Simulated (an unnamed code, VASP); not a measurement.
**One calculation of LiF, two programs**

File INCAR:

```
SYSTEM = LiF
PREC = Accurate ; ENCUT = 520
EDIFF = 1E-6 ; ISMEAR = -1
SIGMA = 0.05 ; LREAL = .FALSE.
LASPH = .TRUE. ; NELM = 80
ALGO = Normal ; ISIF = 2
LWAVE = .FALSE. ; LCHARG = .FALSE.
GGA = PE ; NBANDS = 18
```

File KPOINTS:

```
regular mesh
0
G
  10 10 6
  0 0 0
```

File POSCAR:

```
LiF
1.0
    3.1012199606      0.0000000000      0.0000000000
   -1.5506099803      2.6857352686      0.0000000000
    0.0000000000      0.0000000000      4.8705860953
F Li
2 2
Direct
    0.6666666667      0.3333333333      0.4938437400
    0.3333333333      0.6666666667      0.9938437400
    0.6666666667      0.3333333333      0.8811542600
    0.3333333333      0.6666666667      0.3811542600
```

input.yaml

```yaml
crystal:
  lattice:
    - [3.1012199606, 0.0, 0.0]
    - [-1.5506099803, 2.6857352686, 0.0]
    - [0.0, 0.0, 4.8705860953]
  atoms:
    - { symbol: F, position: [0.6666666667, 0.3333333333, 0.49384374] }
    - { symbol: F, position: [0.3333333333, 0.6666666667, 0.99384374] }
    - { symbol: Li, position: [0.6666666667, 0.3333333333, 0.88115426] }
    - { symbol: Li, position: [0.3333333333, 0.6666666667, 0.38115426] }
hamiltonian:
  xc: pbe
  pseudopotentials: { kind: paw }
kpoints:
  mp_grid: { grid: [10, 10, 6] }
scf:
  occupations: { method: fermi_dirac, width: 0.05 }
output:
  forces: true
  stress: true
  eigenvalues: true
```

Alike in both runs: task single point; functional PBE; k mesh 10 × 10 × 6; occupations fermi-dirac, width 0.05 eV; no spin polarisation.

|  | VASP | unnamed code |
| --- | --- | --- |
| version | VASP 6.6.1 | unnamed code |
| potentials or method | VASP PAW PBE potentials, release 64 (F, Li_sv) | unnamed-code PAW |
| plane-wave cutoff (eV) | 520 | 420 |
| valence electrons in the cell | 20 | 20 |

VASP gave:

| Property | Result |
| --- | --- |
| gap on the k mesh at the Fermi level (eV) | 7.70 |
| least direct gap on the mesh (eV) | 7.70 |
| rms of the force components (eV/Å) | 0.004 |

Question: Which values does the unnamed code return?

Answer: gap on the k mesh at the Fermi level (eV): 7.71; least direct gap on the mesh (eV): 7.71; rms of the force components (eV/Å): 0.004.

Atom by atom the forces differ by 0.001 eV/Å (rms over components).

Noted on VASP's run: the cutoff is under 1.25 times that of the potentials, so the pressure is a little rough.

Run times:

|  | VASP | unnamed code |
| --- | --- | --- |
| wall time | not given | 1.1 s |
| run on | 1 core | 2 threads |
| processor | Intel Xeon Platinum 8259CL (Skylake/Cascade Lake) | Arm Neoverse V2 |
| launch command | `mpirun -np 1 vasp_std > vasp.out` | `dft run input.yaml --threads 2 --pin off --max-ram 5120MiB --backend cpu --events-out ev --progress --plain --runs-dir out` |

Each time is that of a single run on a host shared with other jobs, which can slow it. A time includes anything else that the run computed. The unnamed code was a development build.
